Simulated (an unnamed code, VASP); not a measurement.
**Two plane-wave programs on BN**

```xyz
2
Lattice="0.0000 1.8030 1.8030 1.8030 0.0000 1.8030 1.8030 1.8030 0.0000" Properties=species:S:1:pos:R:3 pbc="T T T"
B     0.0000    0.0000    0.0000
N     0.9015    0.9015    0.9015
```

Alike in both runs: functional r2SCAN; dispersion rVV10; k mesh 12 × 12 × 12; occupations gaussian, width 0.02 eV; no spin polarisation.

The unnamed code relaxed the structure, and its values are those at the end. VASP's run is a single point on that final structure, the one shown.

|  | VASP | unnamed code |
| --- | --- | --- |
| version | VASP 6.6.1 | unnamed code |
| potentials or method | VASP PAW PBE potentials, release 64 (B_h, N_h) | scalar-relativistic, plane waves, PAW |
| plane-wave cutoff (eV) | 1460 | 500 |
| valence electrons in the cell | 8 | 8 |

|  | VASP | unnamed code | unnamed code less VASP |
| --- | --- | --- | --- |
| gap on the k mesh at the Fermi level (eV) | 4.96 | 4.95 | -0.003 |
| least direct gap on the mesh (eV) | 9.58 | 9.58 | +0.007 |
| pressure (GPa) | -0.3 | 0.0 | +0.26 |

VASP's potentials were made for PBE, not for r2SCAN.

Time and hardware:

- unnamed code: 3 s of wall time on 4 threads of an Intel Xeon Platinum 8488C (Sapphire Rapids), started by `dft run input.yaml --threads 4 --pin off --max-ram 10240MiB --backend cpu --events-out ev --progress --plain --runs-dir out`.

Each time is that of a single run on a shared host, so it is rough. The unnamed code's time covers its whole relaxation, of 4 steps. The unnamed code was a development build. These times show the scale of the cost.
